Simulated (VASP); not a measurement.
# Al15N15O (a cell with a defect) in VASP: notebook

The runs below take Al15N15O (a cell with a defect) through single point, with PBE, LDA.

Program: VASP 6.6.1. These are calculated values, not measurements. Logs are shortened: lines on timing, memory, paths and dates and some standing lists are left out, and cuts for length are marked.

**1. The cell of the first run**

The cell holds a defect, 31 atoms: a = 6.260 Å, b = 6.260 Å, c = 10.035 Å, α = 90.00°, β = 90.00°, γ = 120.00°.

**2. Single point, PBE, collinear spin**

The input, INCAR:

```
SYSTEM = Al15N15O
PREC = Accurate
ENCUT = 520
EDIFF = 1E-6
ISMEAR = 0
SIGMA = 0.01
LREAL = Auto
LASPH = .True.
NELM = 200
ALGO = Normal
ISIF = 2
LWAVE = .False.
LCHARG = .True.
ISPIN = 2
MAGMOM = 0 0 0 0 0 0 0 0 0 0 0 0 0 0 0 0 0.01 0.01 0.18 0.26 0 0.01 0 0.25 0 0.01 0 0.01 0 0 0
LORBIT = 11
NUPDOWN = 1.0
GGA = PE
LELF = .True.
LVHAR = .True.
NBANDS = 88
NELECT = 127.0
GGA_COMPAT = .False.
ISYM = -1
```

The input, KPOINTS:

```
explicit points
1
Reciprocal
  0.25000000   0.25000000   0.25000000 1
```

The input, POSCAR:

```
Al15N15O
1.0
    6.2595139128      0.0000000578      0.0000000000
   -3.1297570064      5.4208980350      0.0000000000
    0.0000000000      0.0000000000     10.0348065929
Al O N
15 1 15
Direct
    0.3329489044      0.1674328947      0.2522640483
    0.3287629858      0.1712145452      0.7486265158
    0.1646386221      0.3352905058      0.9978082653
    0.3360141811      0.6666932493      0.2544204824
    0.1691601722      0.8324239610      0.4994491612
    0.3300127074      0.6653614644      0.7467072544
    0.1664139120      0.8351848322      1.0012378065
    0.8330986460      0.1641516219      0.2543819947
    0.6673700406      0.3304449817      0.4994394814
    0.8347143191      0.1700032324      0.7467638751
    0.6647801999      0.3337025371      1.0012861452
    0.8333313203      0.6669881095      0.2503624953
    0.6679116415      0.8318309061      0.5033739751
    0.8324524514      0.6676022840      0.7496320982
    0.6652682571      0.8347849115      0.9990941696
    0.3435809465      0.1566612426      0.4340190909
    0.1680885356      0.3320920350      0.1908152007
    0.3314353459      0.1682107384      0.9413034946
    0.1651022040      0.3350721551      0.7041628206
    0.3536830411      0.7002324325      0.4373866097
    0.1680071529      0.8333513313      0.1908838099
    0.3313139494      0.6719635383      0.9406679992
    0.1672761432      0.8371670773      0.6887553361
    0.7987248822      0.1454107298      0.4371142566
    0.6673001041      0.3328005908      0.1908190491
    0.8279327046      0.1687319961      0.9407675449
    0.6631253365      0.3328582824      0.6887963275
    0.8338895937      0.6660061551      0.4399942314
    0.6692348870      0.8308488427      0.1873099690
    0.8318244939      0.6682199118      0.9398842040
    0.6673576731      0.8325804392      0.6936233211
```

Potentials or basis: VASP PAW PBE potentials, release 64 (Al, O, N).

Started as:

```
$ cat potpaw_PBE.64/Al/POTCAR potpaw_PBE.64/O/POTCAR potpaw_PBE.64/N/POTCAR > POTCAR
$ mpirun -np 1 vasp_std > vasp.out
```

OUTCAR:

```text
SYSTEM = Al15N15O
   PREC = Accurate
   ENCUT = 520
   EDIFF = 1E-6
   ISMEAR = 0
   LREAL = Auto
   LASPH = .True.
   NELM = 200
   ISIF = 2
   ISPIN = 2
   LORBIT = 11
   NUPDOWN = 1.0
   GGA = PE
   NELECT = 127.0
   ISYM = -1

 ion  position               nearest neighbor table
   1  0.333  0.167  0.252-  16 1.83  17 1.89  21 1.91  25 1.91   9 3.07   5 3.07  11 3.09   7 3.10
                             4 3.12   8 3.12  12 3.13  12 3.13   3 3.14   8 3.14   4 3.14
   2  0.329  0.171  0.749-  19 1.83  23 1.91  27 1.91  18 1.93   3 3.07  10 3.09   6 3.09   9 3.10
                             5 3.10   7 3.12  11 3.12  14 3.13  14 3.13   6 3.17  10 3.17
   3  0.165  0.335  0.998-  18 1.90  26 1.91  22 1.91  17 1.94   2 3.07  10 3.09   6 3.09   7 3.12
                            11 3.12  15 3.13  15 3.13  11 3.14   7 3.14   1 3.14   4 3.14   8 3.14
   4  0.336  0.667  0.254-  20 1.85  17 1.92  21 1.92  29 1.93   5 3.05  13 3.08  12 3.11   8 3.11
                             1 3.12  15 3.12   7 3.13   3 3.14   1 3.14   8 3.15  12 3.15
   5  0.169  0.832  0.499-  20 1.83  16 1.88  23 1.90  28 1.91   4 3.05   6 3.05   1 3.07  12 3.09
                             2 3.10  14 3.10   9 3.12  13 3.12  13 3.14   9 3.14
   6  0.330  0.665  0.747-  19 1.84  23 1.90  31 1.90  22 1.95   5 3.05  13 3.05   2 3.09   3 3.09
                            10 3.10  15 3.12  14 3.12   7 3.13  14 3.14  10 3.16   2 3.17
   7  0.166  0.835  0.001-  22 1.88  18 1.90  21 1.90  30 1.92  12 3.08   1 3.10  14 3.11  11 3.12
                             2 3.12   3 3.12  15 3.12   6 3.13   4 3.13  15 3.14   3 3.14  11 3.14
   8  0.833  0.164  0.254-  24 1.84  25 1.92  17 1.92  29 1.93   9 3.05  13 3.08   4 3.11  12 3.11
                             1 3.12  15 3.12  11 3.13   3 3.14   1 3.14   4 3.15  12 3.15
   9  0.667  0.330  0.499-  24 1.83  16 1.88  27 1.90  28 1.91   8 3.05  10 3.05   1 3.07  12 3.09
                             2 3.10  14 3.11   5 3.12  13 3.12  13 3.14   5 3.14
  10  0.835  0.170  0.747-  19 1.84  27 1.90  31 1.91  26 1.95   9 3.05  13 3.05   2 3.09   3 3.09
                             6 3.10  15 3.12  14 3.12  11 3.13  14 3.14   6 3.16   2 3.17
  11  0.665  0.334  0.001-  26 1.88  25 1.90  18 1.90  30 1.92  12 3.08   1 3.09  14 3.11   7 3.12
                             2 3.12   3 3.12  15 3.12  10 3.13   8 3.13  15 3.14   3 3.14   7 3.14
  12  0.833  0.667  0.250-  29 1.89  28 1.90  25 1.91  21 1.91   7 3.08  11 3.08   5 3.09   9 3.09
                            13 3.11  15 3.11   4 3.11   8 3.11   1 3.13   1 3.13   8 3.15   4 3.15
  13  0.668  0.832  0.503-  24 1.83  20 1.83  28 1.91  31 1.91  14 3.05   6 3.05  10 3.05   4 3.08
                             8 3.08  12 3.11   9 3.12   5 3.12   5 3.14   9 3.14
  14  0.832  0.668  0.750-  31 1.88  30 1.91  27 1.91  23 1.92  13 3.05  15 3.09   5 3.10   9 3.11
                             7 3.11  11 3.11   6 3.12  10 3.12   2 3.13   2 3.13  10 3.14   6 3.14
  15  0.665  0.835  0.999-  29 1.89  30 1.90  26 1.90  22 1.90  14 3.09  12 3.11  10 3.12   6 3.12
                             4 3.12   8 3.12   7 3.12  11 3.12   3 3.13   3 3.13  11 3.14   7 3.14
  16  0.344  0.157  0.434-   1 1.83   9 1.88   5 1.88
  17  0.168  0.332  0.191-   1 1.89   4 1.92   8 1.92   3 1.94
  18  0.331  0.168  0.941-   3 1.90   7 1.90  11 1.90   2 1.93
  19  0.165  0.335  0.704-   2 1.83   6 1.84  10 1.84
  20  0.354  0.700  0.437-   5 1.83  13 1.83   4 1.85
  21  0.168  0.833  0.191-   7 1.90  12 1.91   1 1.91   4 1.92
  22  0.331  0.672  0.941-   7 1.88  15 1.90   3 1.91   6 1.95
  23  0.167  0.837  0.689-   5 1.90   6 1.90   2 1.91  14 1.92
  24  0.799  0.145  0.437-  13 1.83   9 1.83   8 1.84
  25  0.667  0.333  0.191-  11 1.90  12 1.91   1 1.91   8 1.92
  26  0.828  0.169  0.941-  11 1.88  15 1.90   3 1.91  10 1.95
  27  0.663  0.333  0.689-   9 1.90  10 1.90   2 1.91  14 1.91
  28  0.834  0.666  0.440-  12 1.90  13 1.91   5 1.91   9 1.91
  29  0.669  0.831  0.187-  12 1.89  15 1.89   4 1.93   8 1.93
[... 46 lines left out ...]
  ---------------------------------------------------
  free energy    TOTEN  =      -223.50016199 eV

  energy without entropy =     -223.50016199  energy(sigma->0) =     -223.50016199

 E-fermi :   5.9003     XC(G=0): -10.6572

 val. band max:        5.9459078292   @ k =   0.2500   0.2500   0.2500
 cond. band min:       6.6738265286   @ k =   0.2500   0.2500   0.2500
 fundamental gap:      0.7279186994
 Fermi energy:         5.9988826404

 spin component 1

 k-point     1 :       0.2500    0.2500    0.2500
  band No.  band energies     occupation
      1     -12.4012      1.00000
      2      -9.1512      1.00000
      3      -8.7094      1.00000
      4      -8.5537      1.00000
      5      -8.4614      1.00000
      6      -8.2048      1.00000
[... 67 lines left out ...]
     74      12.4395      0.00000
     75      12.4709      0.00000
 Fermi energy:         5.9002828477

 spin component 2

 k-point     1 :       0.2500    0.2500    0.2500
  band No.  band energies     occupation
      1     -12.3957      1.00000
      2      -9.1355      1.00000
      3      -8.6877      1.00000
      4      -8.5402      1.00000
      5      -8.4365      1.00000
      6      -8.1928      1.00000
[... 67 lines left out ...]
     74      12.4695      0.00000
     75      12.4988      0.00000
 [bands above 75 left out]

------------------------ aborting loop because EDIFF is reached ----------------------------------------

  FORCE on cell =-STRESS in cart. coord.  units (eV):
  Direction    XX          YY          ZZ          XY          YZ          ZX
  --------------------------------------------------------------------------------------
  -------------------------------------------------------------------------------------
  Total       11.6625060      1.7282010     13.1139075     -8.7298351      0.8262662     -0.9742706
  in kB       54.8758936      8.1317493     61.7052111    -41.0767209      3.8878521     -4.5842607
  external PRESSURE =      41.5709513 kB  Pullay stress =       0.0000000 kB

 VOLUME and BASIS-vectors are now :
 -----------------------------------------------------------------------------
  energy-cutoff  :      520.00
  volume of cell :      340.50
      direct lattice vectors                 reciprocal lattice vectors
     6.259513913  0.000000058  0.000000000     0.159756813  0.092235641  0.000000000
    -3.129757006  5.420898035  0.000000000    -0.000000002  0.184471279  0.000000000
     0.000000000  0.000000000 10.034806593     0.000000000  0.000000000  0.099653141

 POSITION                                       TOTAL-FORCE (eV/Angst)
 -----------------------------------------------------------------------------------
      1.56007      0.90764      2.53142         0.002769      0.009405     -0.013132
      1.52204      0.92814      7.51232        -0.006950      0.011769      0.003148
     -0.01882      1.81758     10.01281        -0.000877      0.002974      0.000444
      0.01670      3.61408      2.55306        -0.006168      0.014367      0.000557
     -1.54642      4.51249      5.01188         0.004603      0.003927      0.009019
     -0.01670      3.60686      7.49306         0.001730     -0.002138     -0.001614
[... 23 lines left out ...]
      3.11545      3.62235      9.43156         0.002225     -0.001231     -0.000078
      1.57156      4.51333      6.96038        -0.002668     -0.003961     -0.000002
 -----------------------------------------------------------------------------------
    total drift:                               -0.006920      0.008011      0.006166

  FREE ENERGIE OF THE ION-ELECTRON SYSTEM (eV)
  ---------------------------------------------------
  free  energy   TOTEN  =      -223.5001619939 eV

  energy  without entropy=     -223.5001619939  energy(sigma->0) =     -223.50016199

 total charge

# of ion       s       p       d       tot
------------------------------------------
    1        0.371   0.424   0.000   0.795
    2        0.378   0.442   0.000   0.820
    3        0.374   0.425   0.000   0.798
    4        0.376   0.435   0.000   0.810
    5        0.371   0.429   0.000   0.801
    6        0.378   0.436   0.000   0.815
[... 23 lines left out ...]
   30        1.230   2.614   0.000   3.844
   31        1.230   2.627   0.000   3.857
--------------------------------------------------
tot         25.702  49.130   0.000  74.832

 magnetization (x)

# of ion       s       p       d       tot
------------------------------------------
    1       -0.000   0.000   0.000  -0.000
    2       -0.001  -0.000   0.000  -0.001
    3        0.000   0.001   0.000   0.001
    4       -0.001  -0.000   0.000  -0.001
    5       -0.000  -0.000   0.000  -0.001
    6       -0.001  -0.001   0.000  -0.002
[... 23 lines left out ...]
   30       -0.000   0.000   0.000   0.000
   31       -0.000  -0.001   0.000  -0.001
--------------------------------------------------
tot          0.017   0.644   0.000   0.660
```

Run time: 2.5 min. Hardware: 1 thread of AMD EPYC 9R45 (Zen 5), shared host; peak memory 0.54 GiB.

What came out:

- Free energy: -223.5002 eV
- Largest force: 0.025 eV/Å
- Net moment: 1.00 μB per cell
- Site moments: Al -0.00, +0.00, -0.01 (each value once); O +0.00; N +0.01, +0.16, +0.23, +0.00, -0.00 (each value once) μB
- Valence electrons inside the program's atomic spheres: Al 0.80, 0.82, 0.81, 0.84 (each value once); O 5.12; N 3.83, 3.84, 3.80, 3.85, 3.86 (each value once)

Forces on the atoms (eV/Å):
```
Al   0.003  0.009 -0.013
Al  -0.007  0.012  0.003
Al  -0.001  0.003  0.000
Al  -0.006  0.014  0.001
Al   0.005  0.004  0.009
Al   0.002 -0.002 -0.002
Al  -0.001 -0.001  0.002
Al   0.000  0.001 -0.002
Al   0.015  0.018  0.009
Al   0.005  0.006 -0.002
Al  -0.005  0.001  0.001
Al   0.001  0.007  0.002
Al   0.002  0.003  0.002
Al   0.000  0.006  0.002
Al   0.001  0.002  0.001
O    0.003 -0.014  0.002
N   -0.003 -0.006 -0.006
N    0.005 -0.001 -0.005
N   -0.002 -0.003  0.001
N   -0.001 -0.003 -0.004
N    0.004 -0.008  0.000
N    0.001 -0.001 -0.001
N   -0.001 -0.007 -0.001
N   -0.009 -0.006 -0.003
N    0.000 -0.004  0.001
N    0.000 -0.005 -0.001
N   -0.003 -0.008  0.000
N   -0.009 -0.008  0.003
N    0.002 -0.005  0.000
N    0.002 -0.001  0.000
N   -0.003 -0.004  0.000
```

Caveat: the cell carries a net charge on a neutralising background, which shifts energy and pressure; the cell is charged against a uniform background, so pressure and absolute levels hang on convention; the total moment is fixed, so each spin has its own Fermi level and the state may be an excited one.

**3. Single point, PBE, collinear spin**

The input, INCAR:

```
PREC = Accurate
ENCUT = 520
EDIFF = 1E-6
ISMEAR = 0
SIGMA = 0.01
LREAL = Auto
LASPH = T
NELM = 200
ALGO = Normal
ISIF = 2
LWAVE = F
LCHARG = F
ISPIN = 2
MAGMOM = 0 0 0 0 0 0 0 0 0 0 0 0 0 0 0 0.03 0.03 0.05 0.55 0.33 0.01 0.06 0 0.36 0.01 0.06 0 0.01 0 0 0.01
LORBIT = 11
NUPDOWN = 2.0
GGA = PE
NBANDS = 88
GGA_COMPAT = F
ISYM = -1
```

KPOINTS is that of step 2.

The input, POSCAR:

```
Al15N15O
1.0
    6.2595139128      0.0000000578      0.0000000000
   -3.1297570064      5.4208980350      0.0000000000
    0.0000000000      0.0000000000     10.0348065929
Al O N
15 1 15
Direct
    0.3339123700      0.1683017992      0.2517760653
    0.3369962538      0.1662624986      0.7511146094
    0.1673217816      0.3356418600      1.0004185717
    0.3394946178      0.6696261838      0.2519266011
    0.1714818985      0.8354260642      0.4981343105
    0.3385648802      0.6758112994      0.7479443661
    0.1674906658      0.8345954502      1.0013803471
    0.8319788204      0.1623902144      0.2511249514
    0.6666813708      0.3312279909      0.4981366178
    0.8279957909      0.1650329078      0.7479241854
    0.6678430969      0.3355040977      1.0012595450
    0.8356523230      0.6668119464      0.2488670967
    0.6723335846      0.8280449909      0.5026429269
    0.8362514119      0.6673505938      0.7499191325
    0.6692843441      0.8336600718      0.9985635010
    0.3421019446      0.1605606455      0.4355078901
    0.1686986652      0.3329767867      0.1919601989
    0.3333924846      0.1690216697      0.9410079279
    0.1691380471      0.3353294953      0.7131641186
    0.3604773826      0.7074748495      0.4355281947
    0.1705840247      0.8346176298      0.1902835411
    0.3338025572      0.6706717197      0.9394790527
    0.1701864441      0.8372068129      0.6875606974
    0.7918554301      0.1394290852      0.4347417525
    0.6675407678      0.3320620667      0.1900639470
    0.8320667517      0.1694248910      0.9393481059
    0.6663166284      0.3331140323      0.6874519781
    0.8374463185      0.6648825370      0.4391098872
    0.6712807706      0.8302606451      0.1859020779
    0.8350366416      0.6680176350      0.9388764086
    0.6713684571      0.8323485204      0.6923063384
```

Potentials or basis: VASP PAW PBE potentials, release 64 (Al, O, N).

Started as:

```
$ cat potpaw_PBE.64/Al/POTCAR potpaw_PBE.64/O/POTCAR potpaw_PBE.64/N/POTCAR > POTCAR
$ mpirun -np 1 vasp_std > vasp.out
```

Run time: 2.6 min. Hardware: 1 thread of AMD EPYC 9R45 (Zen 5), shared host; peak memory 0.55 GiB.

Results (log left out):

- Free energy: -229.3656 eV
- Pressure: 0.4 GPa
- Largest force: 0.021 eV/Å
- Net moment: 2.00 μB per cell
- Site moments: Al -0.00, -0.01, +0.00 (each value once); O +0.03; N +0.02, +0.04, +0.48, +0.30, +0.01, +0.05, +0.00, +0.32 (each value once) μB
- Valence electrons inside the program's atomic spheres: Al 0.79, 0.82, 0.81, 0.80, 0.84 (each value once); O 5.11; N 3.82, 3.83, 3.73, 3.78, 3.84, 3.85, 3.86 (each value once)

Forces in eV/Å, atoms in the order of the input:
```
Al  -0.002  0.003 -0.018
Al   0.006  0.005  0.007
Al   0.006 -0.009  0.015
Al   0.003  0.003 -0.003
Al   0.004 -0.007  0.003
Al   0.006  0.000 -0.004
Al   0.002  0.008 -0.005
Al  -0.010  0.003  0.008
Al   0.008  0.004  0.004
Al  -0.010 -0.007  0.004
Al  -0.003  0.002  0.008
Al  -0.005 -0.002 -0.002
Al   0.018  0.000 -0.002
Al  -0.003 -0.005  0.010
Al   0.009 -0.005  0.004
O   -0.002  0.000  0.005
N   -0.005  0.011 -0.008
N   -0.006 -0.005 -0.005
N    0.003  0.004  0.003
N   -0.018  0.005  0.009
N    0.002 -0.007  0.003
N   -0.008  0.005 -0.005
N   -0.002 -0.003 -0.001
N    0.004 -0.015 -0.005
N    0.004  0.001 -0.007
N   -0.001  0.004 -0.006
N    0.000  0.002  0.006
N   -0.002  0.005  0.007
N    0.005  0.002 -0.014
N   -0.006  0.000 -0.007
N    0.000  0.000 -0.006
```

Stress tensor (GPa, compression positive):
```
 1.78 -4.12  0.19
-4.12 -2.93  0.20
 0.19  0.20  2.45
```

Caveat: the total moment is fixed, so each spin has its own Fermi level and the state may be an excited one.

**4. Single point, LDA, collinear spin**

The input, INCAR:

```
ALGO = Normal
EDIFF = 1E-6
ENCUT = 520
GGA_COMPAT = False
ISIF = 2
ISMEAR = -1
ISPIN = 2
ISYM = -1
LASPH = True
LCHARG = False
LORBIT = 11
LREAL = Auto
LWAVE = False
MAGMOM = 0 0 0 0 0 0 0 0 0 0 0 0 0 0 0 0 0.01 0.01 0.19 0.25 0 0.01 0 0.25 0 0.01 0 0.01 0 0 0
NBANDS = 88
NELECT = 127.0
NELM = 200
NUPDOWN = 1.0
PREC = Accurate
SIGMA = 0.01
```

KPOINTS is that of step 3.

The input, POSCAR:

```
Al15N15O
1.0
    6.2595139128      0.0000000578      0.0000000000
   -3.1297570064      5.4208980350      0.0000000000
    0.0000000000      0.0000000000     10.0348065929
Al O N
15 1 15
Direct
    0.3329488947      0.1674328933      0.2522640480
    0.3287629836      0.1712145416      0.7486265185
    0.1646385985      0.3352904917      0.9978082713
    0.3360141771      0.6666932551      0.2544204827
    0.1691601987      0.8324239754      0.4994491601
    0.3300127175      0.6653614638      0.7467072548
    0.1664138987      0.8351848181      1.0012378006
    0.8330986320      0.1641516285      0.2543819965
    0.6673700674      0.3304450010      0.4994394873
    0.8347143164      0.1700032272      0.7467638790
    0.6647801653      0.3337025127      1.0012861406
    0.8333313193      0.6669881168      0.2503624886
    0.6679116761      0.8318309315      0.5033739700
    0.8324524608      0.6676022811      0.7496321035
    0.6652682389      0.8347848863      0.9990941715
    0.3435809744      0.1566612540      0.4340190927
    0.1680885237      0.3320920374      0.1908152100
    0.3314353097      0.1682107236      0.9413034893
    0.1651021979      0.3350721507      0.7041628271
    0.3536830807      0.7002324813      0.4373866036
    0.1680071557      0.8333513273      0.1908837990
    0.3313139362      0.6719635218      0.9406680014
    0.1672761522      0.8371670734      0.6887553340
    0.7987249189      0.1454107593      0.4371142623
    0.6673000773      0.3328005910      0.1908190412
    0.8279326799      0.1687319694      0.9407675446
    0.6631253417      0.3328582842      0.6887963379
    0.8338896307      0.6660061756      0.4399942237
    0.6692348649      0.8308488398      0.1873099712
    0.8318244775      0.6682198841      0.9398842078
    0.6673576884      0.8325804378      0.6936233154
```

Potentials or basis: VASP PAW LDA potentials, release 64 (Al, O, N).

Started as:

```
$ cat potpaw_LDA.64/Al/POTCAR potpaw_LDA.64/O/POTCAR potpaw_LDA.64/N/POTCAR > POTCAR
$ mpirun -np 1 vasp_std > vasp.out
```

It took 1.9 min on 1 thread of AMD EPYC 9R45 (Zen 5), shared host; peak memory 0.35 GiB.

It converged, with:

| Property | Result |
| --- | --- |
| Free energy | -246.7935 eV |
| Largest force | 0.281 eV/Å |
| Net moment | 1.00 μB per cell |
| Site moments | Al +0.00, -0.00, -0.01 (each value once); O +0.00; N +0.01, +0.17, +0.22, +0.00, -0.00, +0.21 (each value once) μB |
| Valence electrons inside the program's atomic spheres | Al 0.81, 0.84, 0.83, 0.82, 0.85 (each value once); O 5.09; N 3.78, 3.80, 3.75, 3.76, 3.81 (each value once) |

Forces on the atoms (eV/Å):
```
Al   0.005  0.008  0.070
Al   0.023 -0.007 -0.010
Al   0.004  0.000  0.040
Al  -0.009  0.020  0.066
Al   0.052  0.030 -0.026
Al   0.009  0.035 -0.011
Al  -0.001 -0.005  0.015
Al  -0.009  0.000  0.063
Al   0.014 -0.037 -0.028
Al  -0.024 -0.018 -0.010
Al   0.001  0.003  0.016
Al  -0.005  0.008  0.030
Al  -0.052  0.034 -0.044
Al  -0.016  0.016 -0.003
Al   0.009 -0.002  0.023
O    0.221 -0.138 -0.105
N    0.011 -0.013 -0.061
N   -0.014  0.009 -0.027
N   -0.002 -0.001  0.216
N   -0.009  0.214 -0.073
N    0.001  0.001 -0.020
N   -0.002 -0.016 -0.020
N   -0.004 -0.010  0.015
N   -0.200 -0.108 -0.072
N   -0.009 -0.003 -0.018
N    0.011  0.006 -0.019
N    0.000 -0.005  0.016
N   -0.014 -0.004 -0.018
N    0.005 -0.007 -0.017
N   -0.001  0.000 -0.007
N    0.006 -0.010  0.016
```

Caveat: the cell carries a net charge on a neutralising background, which shifts energy and pressure; the cell is charged against a uniform background, so pressure and absolute levels hang on convention; the total moment is fixed, so each spin has its own Fermi level and the state may be an excited one.
